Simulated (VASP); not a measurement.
# As in VASP: single point with PBE+D3(BJ)

Aim: the single point of As with PBE+D3(BJ).

All numbers are computed with VASP 6.6.1; they aren't measurements. Logs are shortened: lines on timing, memory, paths and dates and some standing lists are left out, and cuts for length are marked.

## (1) The cell of the first run

The cell holds a slab with vacuum, 2 atoms: a = 3.610 Å, b = 3.610 Å, c = 22.500 Å, α = 90.00°, β = 90.00°, γ = 120.00°.

## (2) Single point, PBE+D3(BJ)

Contents of INCAR:

```
PREC     = Accurate       # precision mode
ENCUT    = 400            # plane-wave cutoff, eV
EDIFF    = 1E-6           # SCF threshold, eV
ISMEAR   = 0              # smearing method
SIGMA    = 0.04           # smearing width, eV
LREAL    = F              # projectors in reciprocal space
LASPH    = T              # aspherical terms in the spheres
NELM     = 120            # most SCF steps
ALGO     = Normal         # electronic algorithm
ISIF     = 2              # what is computed and relaxed
LWAVE    = F              # write WAVECAR
LCHARG   = F              # write CHGCAR
LDIPOL   = T            
IDIPOL   = 3            
DIPOL    = 0.5 0.5 0.643
GGA      = PE             # functional
IVDW     = 12             # dispersion correction
NBANDS   = 12             # bands
GGA_COMPAT= F            
NELMDL   = -8
```

Contents of KPOINTS:

```
Automatic mesh
0
Gamma
  12 12 1
```

Contents of POSCAR:

```
As
1.0
    3.6096709709      0.0000000000      0.0000000000
   -1.8048354854      3.1260667601      0.0000000000
    0.0000000000      0.0000000000     22.5000000000
As
2
Direct
    0.6666666667      0.3333333333      0.6118089707
    0.0000000000      0.0000000000      0.6734535059
```

Potentials or basis: VASP PAW PBE potentials, release 64 (As).

Command:

```
> cat potpaw_PBE.64/As/POTCAR > POTCAR
> mpirun -np 1 vasp_std > vasp.out
```

OUTCAR:

```text
PREC = Accurate
   ENCUT = 400
   EDIFF = 1E-6
   ISMEAR = 0
   LREAL = F
   LASPH = T
   NELM = 120
   ISIF = 2
   GGA = PE
   IVDW = 12
   NELMDL = -8
 IVDW          = 12

 ion  position               nearest neighbor table
   1  0.667  0.333  0.612-   2 2.50   2 2.50   2 2.50
   2  0.000  0.000  0.673-   1 2.50   1 2.50   1 2.50

  LATTYP: Found a hexagonal cell.
 ALAT       =     3.6096709709
 C/A-ratio  =     6.2332551031

  Lattice vectors:

 A1 = (   3.6096709709,   0.0000000000,   0.0000000000)
 A2 = (  -1.8048354854,   3.1260667601,   0.0000000000)
 A3 = (   0.0000000000,   0.0000000000,  22.5000000000)

Analysis of symmetry for initial positions (statically):
=====================================================================
 Subroutine PRICEL returns:
 Original cell was already a primitive cell.

 Routine SETGRP: Setting up the symmetry group for a
 hexagonal supercell.

 Subroutine GETGRP returns: Found 12 space group operations
 (whereof  6 operations were pure point group operations)
 out of a pool of 24 trial point group operations.

The static configuration has the point symmetry C_3v.
 The point group associated with its full space group is D_3d.

Analysis of symmetry for dynamics (positions and initial velocities):
=====================================================================
 Subroutine PRICEL returns:
 Original cell was already a primitive cell.

 Routine SETGRP: Setting up the symmetry group for a
 hexagonal supercell.

 Subroutine GETGRP returns: Found 12 space group operations
 (whereof  6 operations were pure point group operations)
 out of a pool of 24 trial point group operations.

The dynamic configuration has the point symmetry C_3v.
 The point group associated with its full space group is D_3d.

 Subroutine INISYM returns: Found 12 space group operations
 (whereof  6 operations are pure point group operations),
 and found     1 'primitive' translations

----------------------------------------------------------------------------------------

                                     Primitive cell

  volume of cell :     253.8916

  direct lattice vectors                    reciprocal lattice vectors
     3.609670971  0.000000000  0.000000000     0.277033560  0.159945401  0.000000000
    -1.804835485  3.126066760  0.000000000     0.000000000  0.319890801  0.000000000
     0.000000000  0.000000000 22.500000000     0.000000000  0.000000000  0.044444444

  length of vectors
     3.609670971  3.609670971 22.500000000     0.319890801  0.319890801  0.044444444

  position of ions in fractional coordinates (direct lattice)
     0.666666667  0.333333333  0.611808971
     0.000000000  0.000000000  0.673453506

  ion indices of the primitive-cell ions
   primitive index   ion index
                 1           1
                 2           2

----------------------------------------------------------------------------------------

 KPOINTS: Automatic mesh

Automatic generation of k-mesh.
 Grid dimensions read from file:
 generate k-points for:   12   12    1

 Generating k-lattice:

  Cartesian coordinates                     Fractional coordinates (reciprocal lattice)
     0.023086130  0.013328783  0.000000000     0.083333333  0.000000000  0.000000000
     0.000000000  0.026657567  0.000000000     0.000000000  0.083333333  0.000000000
     0.000000000  0.000000000  0.044444444     0.000000000  0.000000000  1.000000000

  Length of vectors
     0.026657567  0.026657567  0.044444444

  Shift w.r.t. Gamma in fractional coordinates (k-lattice)
     0.000000000  0.000000000  0.000000000

 Subroutine IBZKPT returns following result:
 ===========================================

 Found     19 irreducible k-points:

 Following reciprocal coordinates:
            Coordinates               Weight
  0.000000  0.000000  0.000000      1.000000
  0.083333  0.000000  0.000000      6.000000
  0.166667  0.000000  0.000000      6.000000
  0.250000  0.000000  0.000000      6.000000
  0.333333  0.000000  0.000000      6.000000
  0.416667  0.000000  0.000000      6.000000
[... 11 lines left out ...]
  0.333333  0.250000  0.000000     12.000000
  0.333333  0.333333  0.000000      2.000000
   k-points           NKPTS =     19   k-points in BZ     NKDIM =     19   number of bands    NBANDS=     12
   number of dos      NEDOS =    301   number of ions     NIONS =      2
   total plane-waves  NPLWV =  86400
   dimension x,y,z NGX =    24 NGY =   24 NGZ =  150
   dimension x,y,z NGXF=    48 NGYF=   48 NGZF=  300
   ions per type =               2
   NGX,Y,Z   is equivalent  to a cutoff of  11.05, 11.05, 11.08 a.u.
   NGXF,Y,Z  is equivalent  to a cutoff of  22.11, 22.11, 22.17 a.u.
 SYSTEM =  unknown system
   PREC   = accura    normal or accurate (medium, high low for compatibility)
   ISTART =      0    job   : 0-new  1-cont  2-samecut
   ICHARG =      2    charge: 1-file 2-atom 10-const
   ISPIN  =      1    spin polarized calculation?
   LNONCOLLINEAR =      F non collinear calculations
   LSORBIT =      F    spin-orbit coupling
   LASPH  =      T    aspherical Exc in radial PAW
   ENCUT  =  400.0 eV  29.40 Ry    5.42 a.u.   5.89  5.89 36.69*2*pi/ulx,y,z
   NELM   =    120;   NELMIN=  2; NELMDL= -8     # of ELM steps
   EDIFF  = 0.1E-05   stopping-criterion for ELM
   LREAL  =      F    real-space projection
   EDIFFG = 0.1E-04   stopping-criterion for IOM
   NSW    =      0    number of steps for IOM
   IBRION =     -1    ionic relax: 0-MD 1-quasi-New 2-CG
   NFREE  =      0    steps in history (QN), initial steepest desc. (CG)
   ISIF   =      2    stress and relaxation
   ISYM   =      2    0-nonsym 1-usesym 2-fastsym
   POTIM  = 0.5000    time-step for ionic-motion
   TEBEG  =    0.0;   TEEND  =   0.0 temperature during run
   PSTRESS=    0.0 pullay stress
   NELECT =      10.0000    total number of electrons
   NUPDOWN=      -1.0000    fix difference up-down
   EMIN   =  10.00;   EMAX   =-10.00  energy-range for DOS
   EFERMI =   0.00;   METHOD = LEGACY
   ISMEAR =     0;   SIGMA  =   0.04  broadening in eV -4-tet -1-fermi 0-gaus
   EFERMI_NEDOS =   21; number of points for ismear=-14 and -15
   IALGO  =     38    algorithm
   IMIX   =      4    mixing-type and parameters
     AMIX     =   0.40;   BMIX     =  1.00
     AMIX_MAG =   1.60;   BMIX_MAG =  1.00
  volume/ion in A,a.u.               =     126.95       856.67
  Fermi-wavevector in a.u.,A,eV,Ry     =   0.557004  1.052586  4.221262  0.310254
  Thomas-Fermi vector in A             =   1.591414
   LORBIT       =      0    0 simple, 1 ext, 2 COOP (PROOUT), +10 PAW based schemes
   GGA     = PE    functional components
   LHFCALC =     F    Hartree Fock is set to
   AEXX    =    0.0000 exact exchange contribution
   IVDW    =    12    specifies the selected vdW correction
   LEPSILON=     F    determine dielectric tensor
   LRPA    =     F    only Hartree local field effects (RPA)
 non-spin polarized calculation
 Gauss-broadening in eV      SIGMA  =   0.04
  energy-cutoff  :      400.00
  volume of cell :      253.89
 maximum number of plane-waves:      4632
 NGX is ok and might be reduce to    24

 number of electron      10.0000000 magnetization

 dipolmoment           0.000000      0.000000     -0.000000 electrons x Angstroem

 number of electron       9.9999997 magnetization

 dipolmoment           0.000000      0.000000      0.000002 electrons x Angstroem

 Free energy of the ion-electron system (eV)
  ---------------------------------------------------
  ext. energy  EPLUGINS =         0.00000000
  ---------------------------------------------------
  free energy    TOTEN  =        -9.33282038 eV

  energy without entropy =       -9.33282038  energy(sigma->0) =       -9.33282038

 E-fermi :  -3.5691     XC(G=0):  -2.3253

 val. band max:       -3.7514370372   @ k =   0.0000   0.0000   0.0000
 cond. band min:      -2.0917467093   @ k =   0.3333   0.0000   0.0000
 fundamental gap:      1.6596903279
 Fermi energy:        -3.5690840120

 k-point     1 :       0.0000    0.0000    0.0000
  band No.  band energies     occupation
      1     -17.1876      2.00000
      2     -10.8466      2.00000
      3      -4.2211      2.00000
      4      -3.7514      2.00000
      5      -3.7514      2.00000
      6      -1.8132      0.00000
      7      -0.2297      0.00000
      8      -0.2297      0.00000
      9       1.1533      0.00000
     10       1.3829      0.00000
     11       1.9785      0.00000
     12       2.4142      0.00000

 k-point     2 :       0.0833    0.0000    0.0000
  band No.  band energies     occupation
      1     -17.0957      2.00000
      2     -10.8362      2.00000
      3      -4.6391      2.00000
      4      -4.1776      2.00000
      5      -3.9561      2.00000
      6      -1.1837      0.00000
      7      -0.3407      0.00000
      8      -0.0178      0.00000
      9       1.2817      0.00000
     10       1.4929      0.00000
     11       2.0846      0.00000
     12       2.5241      0.00000

 k-point     3 :       0.1667    0.0000    0.0000
  band No.  band energies     occupation
      1     -16.8230      2.00000
      2     -10.8535      2.00000
      3      -5.9439      2.00000
      4      -4.4107      2.00000
      5      -4.0860      2.00000
      6      -1.4696      0.00000
      7       0.3433      0.00000
      8       0.4022      0.00000
      9       1.6088      0.00000
     10       1.8277      0.00000
     11       2.3927      0.00000
     12       2.8374      0.00000

 k-point     4 :       0.2500    0.0000    0.0000
  band No.  band energies     occupation
      1     -16.3793      2.00000
      2     -11.0588      2.00000
      3      -6.9254      2.00000
      4      -4.8922      2.00000
      5      -4.1019      2.00000
      6      -1.9843      0.00000
      7       0.5950      0.00000
      8       0.7135      0.00000
      9       1.9783      0.00000
     10       2.3494      0.00000
     11       2.9019      0.00000
     12       3.3117      0.00000

 k-point     5 :       0.3333    0.0000    0.0000
  band No.  band energies     occupation
      1     -15.7910      2.00000
      2     -11.6195      2.00000
      3      -7.3153      2.00000
      4      -5.2834      2.00000
      5      -4.4446      2.00000
      6      -2.0917      0.00000
      7       0.1394      0.00000
      8       0.8262      0.00000
      9       2.6489      0.00000
     10       2.8264      0.00000
     11       3.4791      0.00000
     12       4.0221      0.00000
[... 153 lines left out ...]
      1     -14.4837      2.00000
      2     -12.9615      2.00000
      3      -7.4686      2.00000
      4      -6.1592      2.00000
      5      -5.2552      2.00000
      6      -1.0089      0.00000
      7      -0.0760      0.00000
      8       0.4961      0.00000
      9       3.0994      0.00000
     10       4.9903      0.00000
     11       5.0946      0.00000
     12       5.3123      0.00000

 k-point    17 :       0.2500    0.2500    0.0000
  band No.  band energies     occupation
      1     -14.9158      2.00000
      2     -12.4190      2.00000
      3      -7.4468      2.00000
      4      -6.6227      2.00000
      5      -4.7517      2.00000
      6      -1.0531      0.00000
      7      -0.1860      0.00000
      8       1.1711      0.00000
      9       3.7298      0.00000
     10       3.8332      0.00000
     11       4.3988      0.00000
     12       4.7333      0.00000

 k-point    18 :       0.3333    0.2500    0.0000
  band No.  band energies     occupation
      1     -14.2832      2.00000
      2     -13.0640      2.00000
      3      -7.8500      2.00000
      4      -6.1480      2.00000
      5      -5.2394      2.00000
      6      -1.4272      0.00000
      7       0.4073      0.00000
      8       0.9652      0.00000
      9       4.0065      0.00000
     10       4.6418      0.00000
     11       4.8531      0.00000
     12       5.3052      0.00000

 k-point    19 :       0.3333    0.3333    0.0000
  band No.  band energies     occupation
      1     -13.6588      2.00000
      2     -13.6588      2.00000
      3      -8.0790      2.00000
      4      -5.6752      2.00000
      5      -5.6752      2.00000
      6      -1.6686      0.00000
      7       0.8812      0.00000
      8       0.8812      0.00000
      9       4.3701      0.00000
     10       5.1656      0.00000
     11       5.1656      0.00000
     12       5.9551      0.00000

------------------------ aborting loop because EDIFF is reached ----------------------------------------

 vacuum level on the upper side and lower side of the slab       (xc-potential included)        -0.007        -0.007

 Edisp (eV)   -0.41480

 E8    (eV) :    -0.1883

  FORCE on cell =-STRESS in cart. coord.  units (eV):
  Direction    XX          YY          ZZ          XY          YZ          ZX
  --------------------------------------------------------------------------------------
  -------------------------------------------------------------------------------------
  Total      -0.39711    -0.39711     0.12378    -0.00000    -0.00000    -0.00000
  in kB      -2.50594    -2.50594     0.78110    -0.00000    -0.00000    -0.00000
  external pressure =       -1.41 kB  Pullay stress =        0.00 kB

 VOLUME and BASIS-vectors are now :
 -----------------------------------------------------------------------------
  energy-cutoff  :      400.00
  volume of cell :      253.89
      direct lattice vectors                 reciprocal lattice vectors
     3.609670971  0.000000000  0.000000000     0.277033560  0.159945401  0.000000000
    -1.804835485  3.126066760  0.000000000     0.000000000  0.319890801  0.000000000
     0.000000000  0.000000000 22.500000000     0.000000000  0.000000000  0.044444444

 POSITION                                       TOTAL-FORCE (eV/Angst)
 -----------------------------------------------------------------------------------
      1.80484      1.04202     13.76570         0.000000     -0.000000     -0.095095
      0.00000      0.00000     15.15270        -0.000000      0.000000      0.095095
 -----------------------------------------------------------------------------------
    total drift:                               -0.000000      0.000000      0.000012

  FREE ENERGIE OF THE ION-ELECTRON SYSTEM (eV)
  ---------------------------------------------------
  free  energy   TOTEN  =        -9.7476165770 eV

  energy  without entropy=       -9.7476165769  energy(sigma->0) =       -9.74761658

 vacuum level on the upper side and lower side of the slab         1.655         1.654
```

Wall time 41 s (1 thread of Intel Xeon 8481C, shared host); peak memory 0.28 GiB.

Results:

* Free energy: -9.7476 eV
* Largest force: 0.095 eV/Å
* Band gap on the k mesh: 1.66 eV (least direct gap 1.94 eV)
* Dispersion energy per atom: -0.207 eV

Forces in eV/Å, atoms in the order of the input:
```
As   0.000  0.000 -0.095
As   0.000  0.000  0.095
```
